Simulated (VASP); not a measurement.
Write the native input for VASP 6.6.1 that does the following.

- Task: single point
- Functional: PBEsol
- Potentials or basis: VASP PAW PBE potentials, release 64 (Mg, Se)
- Cutoff: 600 eV
- k mesh: 6 × 6 × 6
- Occupations: gaussian, width 0.02 eV
- Spin: no spin polarisation
- Dipole correction: no
- Further INCAR settings: ALGO = Normal; EDIFF = 1e-06; NBANDS = 11

The structure of MgSe lies in POSCAR:

```
MgSe
1.0
   -0.0260167476      2.9721998690      2.9982166166
    2.9721998690     -0.0260167476      2.9982166166
    2.9461831214      2.9461831214      0.0000000000
Mg Se
1 1
Direct
   -0.0016305388     -0.0016305388      0.0016305388
    0.2516305388      0.2516305388      0.2483694612
```

This cell differs from its parent crystal: strained cell.

The input as run:

INCAR

```
SYSTEM = MgSe
ALGO = Normal
EDIFF = 1E-6
ENCUT = 600
GGA = PS
GGA_COMPAT = .FALSE.
ISIF = 2
ISMEAR = 0
LASPH = .TRUE.
LCHARG = .FALSE.
LREAL = .FALSE.
LWAVE = .FALSE.
NBANDS = 11
NELM = 120
PREC = Accurate
SIGMA = 0.02
```

KPOINTS

```
k-points
0
G
  6 6 6
  0 0 0
```

Potentials or basis: VASP PAW PBE potentials, release 64 (Mg, Se).

The run is started by

```bash
$ cat potpaw_PBE.64/Mg/POTCAR potpaw_PBE.64/Se/POTCAR > POTCAR
$ mpirun -np 1 vasp_std > vasp.out
```

It gave:

* Pressure: -0.6 GPa
* Band gap on the k mesh: 2.40 eV

Caveat: the cell differs from its parent crystal (strained cell); the PAW data sets were made with another functional, which shifts forces and pressure a little.

It took 35 s on 1 thread of AMD EPYC 7R43 64-Core Processor (Zen 3), on a shared host, peak memory 0.19 GiB.
